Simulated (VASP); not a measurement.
# H2Se (Fm-3m) in VASP: single point with PBE

Aim: the single point of H2Se with PBE.

All numbers are computed with VASP 6.6.1; they aren't measurements. Logs are shortened: lines on timing, memory, paths and dates and some standing lists are left out, and cuts for length are marked.

### Step 1. The cell of the first run

It takes space group Fm-3m (No. 225, cubic). The conventional cell has a = 5.999 Å, b = 5.999 Å, c = 5.999 Å, α = 90.00°, β = 90.00°, γ = 90.00°. Within 3.4 Å of H (site symmetry -43m) lie 4 Se at 2.60 Å and 6 H at 3.00 Å. Se (site symmetry m-3m) has 8 H at 2.60 Å within 3.4 Å.

### Step 2. Single point, PBE

The input, INCAR:

```
  PREC = Accurate
  ENCUT = 500
  EDIFF = 1E-6
  ISMEAR = -1
  SIGMA = 0.1
  LREAL = False
  LASPH = True
  NELM = 120
  ALGO = Normal
  ISIF = 2
  LWAVE = False
  LCHARG = False
  GGA = PE
  NBANDS = 11
  GGA_COMPAT = False
```

The input, KPOINTS:

```
Automatic mesh
0
Gamma
  10 10 10
```

The input, POSCAR:

```
H2Se
1.0
    0.0000000000      2.9995050000      2.9995050000
    2.9995050000      0.0000000000      2.9995050000
    2.9995050000      2.9995050000      0.0000000000
H Se
2 1
Direct
    0.2500000000      0.2500000000      0.2500000000
    0.7500000000      0.7500000000      0.7500000000
    0.0000000000      0.0000000000      0.0000000000
```

Potentials or basis: VASP PAW PBE potentials, release 64 (H, Se).

Launch:

```console
> cat potpaw_PBE.64/H/POTCAR potpaw_PBE.64/Se/POTCAR > POTCAR
> mpirun -np 1 vasp_std > vasp.out
```

OUTCAR:

```text
PREC = Accurate
   ENCUT = 500
   EDIFF = 1E-6
   ISMEAR = -1
   LREAL = False
   LASPH = True
   NELM = 120
   ISIF = 2
   GGA = PE

 ion  position               nearest neighbor table
   1  0.250  0.250  0.250-
   2  0.750  0.750  0.750-
   3  0.000  0.000  0.000-

  LATTYP: Found a face centered cubic cell.
 ALAT       =     5.9990100000

  Lattice vectors:

 A1 = (   0.0000000000,   2.9995050000,   2.9995050000)
 A2 = (   2.9995050000,   0.0000000000,   2.9995050000)
 A3 = (   2.9995050000,   2.9995050000,   0.0000000000)

Analysis of symmetry for initial positions (statically):
=====================================================================
 Subroutine PRICEL returns:
 Original cell was already a primitive cell.

 Routine SETGRP: Setting up the symmetry group for a
 face centered cubic supercell.

 Subroutine GETGRP returns: Found 48 space group operations
 (whereof 48 operations were pure point group operations)
 out of a pool of 48 trial point group operations.

The static configuration has the point symmetry O_h .

Analysis of symmetry for dynamics (positions and initial velocities):
=====================================================================
 Subroutine PRICEL returns:
 Original cell was already a primitive cell.

 Routine SETGRP: Setting up the symmetry group for a
 face centered cubic supercell.

 Subroutine GETGRP returns: Found 48 space group operations
 (whereof 48 operations were pure point group operations)
 out of a pool of 48 trial point group operations.

The dynamic configuration has the point symmetry O_h .

 Subroutine INISYM returns: Found 48 space group operations
 (whereof 48 operations are pure point group operations),
 and found     1 'primitive' translations

----------------------------------------------------------------------------------------

                                     Primitive cell

  volume of cell :      53.9733

  direct lattice vectors                    reciprocal lattice vectors
     0.000000000  2.999505000  2.999505000    -0.166694171  0.166694171  0.166694171
     2.999505000  0.000000000  2.999505000     0.166694171 -0.166694171  0.166694171
     2.999505000  2.999505000  0.000000000     0.166694171  0.166694171 -0.166694171

  length of vectors
     4.241940651  4.241940651  4.241940651     0.288722774  0.288722774  0.288722774

  position of ions in fractional coordinates (direct lattice)
     0.250000000  0.250000000  0.250000000
     0.750000000  0.750000000  0.750000000
     0.000000000  0.000000000  0.000000000

  ion indices of the primitive-cell ions
   primitive index   ion index
                 1           1
                 2           2
                 3           3

----------------------------------------------------------------------------------------

 KPOINTS: Automatic mesh

Automatic generation of k-mesh.
 Grid dimensions read from file:
 generate k-points for:   10   10   10

 Generating k-lattice:

  Cartesian coordinates                     Fractional coordinates (reciprocal lattice)
    -0.016669417  0.016669417  0.016669417     0.100000000  0.000000000  0.000000000
     0.016669417 -0.016669417  0.016669417     0.000000000  0.100000000  0.000000000
     0.016669417  0.016669417 -0.016669417     0.000000000  0.000000000  0.100000000

  Length of vectors
     0.028872277  0.028872277  0.028872277

  Shift w.r.t. Gamma in fractional coordinates (k-lattice)
     0.000000000  0.000000000  0.000000000

 Subroutine IBZKPT returns following result:
 ===========================================

 Found     47 irreducible k-points:

 Following reciprocal coordinates:
            Coordinates               Weight
  0.000000  0.000000  0.000000      1.000000
  0.100000  0.000000  0.000000      8.000000
  0.200000  0.000000  0.000000      8.000000
  0.300000  0.000000  0.000000      8.000000
  0.400000  0.000000  0.000000      8.000000
  0.500000  0.000000  0.000000      4.000000
[... 16 lines left out ...]
  0.300000  0.300000  0.000000      6.000000
  0.400000  0.300000  0.000000     24.000000
 [... further k-points ...]
   k-points           NKPTS =     47   k-points in BZ     NKDIM =     47   number of bands    NBANDS=     11
   number of dos      NEDOS =    301   number of ions     NIONS =      3
   total plane-waves  NPLWV =  32768
   dimension x,y,z NGX =    32 NGY =   32 NGZ =   32
   dimension x,y,z NGXF=    64 NGYF=   64 NGZF=   64
   ions per type =               2   1
   NGX,Y,Z   is equivalent  to a cutoff of  12.54, 12.54, 12.54 a.u.
   NGXF,Y,Z  is equivalent  to a cutoff of  25.08, 25.08, 25.08 a.u.
 SYSTEM =  unknown system
   PREC   = accura    normal or accurate (medium, high low for compatibility)
   ISTART =      0    job   : 0-new  1-cont  2-samecut
   ICHARG =      2    charge: 1-file 2-atom 10-const
   ISPIN  =      1    spin polarized calculation?
   LNONCOLLINEAR =      F non collinear calculations
   LSORBIT =      F    spin-orbit coupling
   LASPH  =      T    aspherical Exc in radial PAW
   ENCUT  =  500.0 eV  36.75 Ry    6.06 a.u.   7.73  7.73  7.73*2*pi/ulx,y,z
   NELM   =    120;   NELMIN=  2; NELMDL= -5     # of ELM steps
   EDIFF  = 0.1E-05   stopping-criterion for ELM
   LREAL  =      F    real-space projection
   EDIFFG = 0.1E-04   stopping-criterion for IOM
   NSW    =      0    number of steps for IOM
   IBRION =     -1    ionic relax: 0-MD 1-quasi-New 2-CG
   NFREE  =      0    steps in history (QN), initial steepest desc. (CG)
   ISIF   =      2    stress and relaxation
   ISYM   =      2    0-nonsym 1-usesym 2-fastsym
   POTIM  = 0.5000    time-step for ionic-motion
   TEBEG  =    0.0;   TEEND  =   0.0 temperature during run
   PSTRESS=    0.0 pullay stress
   NELECT =       8.0000    total number of electrons
   NUPDOWN=      -1.0000    fix difference up-down
   EMIN   =  10.00;   EMAX   =-10.00  energy-range for DOS
   EFERMI =   0.00;   METHOD = LEGACY
   ISMEAR =    -1;   SIGMA  =   0.10  broadening in eV -4-tet -1-fermi 0-gaus
   EFERMI_NEDOS =   21; number of points for ismear=-14 and -15
   IALGO  =     38    algorithm
   IMIX   =      4    mixing-type and parameters
     AMIX     =   0.40;   BMIX     =  1.00
     AMIX_MAG =   1.60;   BMIX_MAG =  1.00
  volume/ion in A,a.u.               =      17.99       121.41
  Fermi-wavevector in a.u.,A,eV,Ry     =   0.866387  1.637234 10.212892  0.750626
  Thomas-Fermi vector in A             =   1.984768
   LORBIT       =      0    0 simple, 1 ext, 2 COOP (PROOUT), +10 PAW based schemes
   GGA     = PE    functional components
   LHFCALC =     F    Hartree Fock is set to
   AEXX    =    0.0000 exact exchange contribution
   IVDW    =     0    specifies the selected vdW correction
   LEPSILON=     F    determine dielectric tensor
   LRPA    =     F    only Hartree local field effects (RPA)
 non-spin polarized calculation
  energy-cutoff  :      500.00
  volume of cell :       53.97
 maximum number of plane-waves:      1390
   NGX = 15   NGY = 15   NGZ = 15

 number of electron       7.9999999 magnetization

 Free energy of the ion-electron system (eV)
  ---------------------------------------------------
  ext. energy  EPLUGINS =         0.00000000
  ---------------------------------------------------
  free energy    TOTEN  =        -6.24755207 eV

  energy without entropy =       -6.20662500  energy(sigma->0) =       -6.22708853

 E-fermi :  -1.1326     XC(G=0):  -7.6354

 val. band max:       -1.1372904782   @ k =  -0.1000   0.1000   0.0000
 cond. band min:      -1.1326074597   @ k =   0.1000   0.0000   0.0000
 fundamental gap:      0.0046830185
 Fermi energy:        -1.1326348052

 k-point     1 :       0.0000    0.0000    0.0000
  band No.  band energies     occupation
      1     -13.2712      2.00000
      2      -2.0765      1.99984
      3      -1.0997      0.83664
      4      -1.0997      0.83664
      5      -1.0997      0.83664
      6      -0.5400      0.00532
      7       7.2921      0.00000
      8       7.2921      0.00000
      9       7.2921      0.00000
     10       9.9424      0.00000
     11      10.9782      0.00000

 k-point     2 :       0.1000    0.0000    0.0000
  band No.  band energies     occupation
      1     -13.2285      2.00000
      2      -2.6806      2.00000
      3      -1.1326      0.99986
      4      -1.1326      0.99986
      5      -0.8030      0.07136
      6      -0.4000      0.00131
      7       7.4212      0.00000
      8       7.4212      0.00000
      9       7.7100      0.00000
     10       9.5792      0.00000
     11      10.4861      0.00000

 k-point     3 :       0.2000    0.0000    0.0000
  band No.  band energies     occupation
      1     -13.1121      2.00000
      2      -3.5463      2.00000
      3      -1.2155      1.39219
      4      -1.2155      1.39219
      5      -1.1742      1.20475
      6       0.4753      0.00000
      7       7.6578      0.00000
      8       7.6578      0.00000
      9       8.4164      0.00000
     10       9.4572      0.00000
     11      10.0459      0.00000

 k-point     4 :       0.3000    0.0000    0.0000
  band No.  band energies     occupation
      1     -12.9582      2.00000
      2      -4.3081      2.00000
      3      -1.5702      1.97516
      4      -1.3120      1.71487
      5      -1.3120      1.71487
      6       1.2854      0.00000
      7       7.6489      0.00000
      8       7.6489      0.00000
      9       8.3878      0.00000
     10      10.4149      0.00000
     11      10.4149      0.00000
[... 239 lines left out ...]
 k-point    22 :      -0.2000    0.2000    0.0000
  band No.  band energies     occupation
      1     -12.9052      2.00000
      2      -4.2112      2.00000
      3      -2.9015      2.00000
      4      -1.2930      1.66518
      5       0.1371      0.00001
      6       0.7779      0.00000
      7       7.0174      0.00000
      8       8.5150      0.00000
      9       8.7161      0.00000
     10       9.5840      0.00000
     11      10.3548      0.00000

 k-point    23 :       0.3000    0.3000    0.0000
  band No.  band energies     occupation
      1     -12.8524      2.00000
      2      -4.5084      2.00000
      3      -1.7156      1.99414
      4      -1.7156      1.99414
      5      -1.5130      1.95641
      6       1.7690      0.00000
      7       5.5697      0.00000
      8       9.2450      0.00000
      9       9.2450      0.00000
     10      10.7227      0.00000
     11      12.2187      0.00000

 k-point    24 :       0.4000    0.3000    0.0000
  band No.  band energies     occupation
      1     -12.7454      2.00000
      2      -4.7799      2.00000
      3      -2.5183      2.00000
      4      -1.8047      1.99759
      5      -0.9638      0.31207
      6       2.0797      0.00000
      7       5.1732      0.00000
      8       9.5669      0.00000
      9       9.8551      0.00000
     10      11.7340      0.00000
     11      12.8294      0.00000

 [... further k-points ...]

------------------------ aborting loop because EDIFF is reached ----------------------------------------

  FORCE on cell =-STRESS in cart. coord.  units (eV):
  Direction    XX          YY          ZZ          XY          YZ          ZX
  --------------------------------------------------------------------------------------
  -------------------------------------------------------------------------------------
  Total       -4.3565217     -4.3565217     -4.3565217     -0.0000000     -0.0000000      0.0000000
  in kB     -129.3217862   -129.3217862   -129.3217862     -0.0000000     -0.0000000      0.0000000
  external PRESSURE =    -129.3217862 kB  Pullay stress =       0.0000000 kB

 VOLUME and BASIS-vectors are now :
 -----------------------------------------------------------------------------
  energy-cutoff  :      500.00
  volume of cell :       53.97
      direct lattice vectors                 reciprocal lattice vectors
     0.000000000  2.999505000  2.999505000    -0.166694171  0.166694171  0.166694171
     2.999505000  0.000000000  2.999505000     0.166694171 -0.166694171  0.166694171
     2.999505000  2.999505000  0.000000000     0.166694171  0.166694171 -0.166694171

 POSITION                                       TOTAL-FORCE (eV/Angst)
 -----------------------------------------------------------------------------------
      1.49975      1.49975      1.49975         0.000000      0.000000      0.000000
      4.49926      4.49926      4.49926        -0.000000     -0.000000     -0.000000
      0.00000      0.00000      0.00000         0.000000      0.000000     -0.000000
 -----------------------------------------------------------------------------------
    total drift:                                0.000000     -0.000000      0.000000

  FREE ENERGIE OF THE ION-ELECTRON SYSTEM (eV)
  ---------------------------------------------------
  free  energy   TOTEN  =        -6.2475520656 eV

  energy  without entropy=       -6.2066250032  energy(sigma->0) =       -6.22708853
```

Run time: 16 s. Hardware: 1 thread of Intel Xeon (Emerald Rapids), shared host; peak memory 0.19 GiB.

What came out:

```yaml
Free_energy: -6.2476 eV
Pressure: -12.9 GPa
Band_gap_on_the_k_mesh: zero (bands 4 and 5 overlap by 0.80 eV)
```

Caveat: the cell stands under tension.
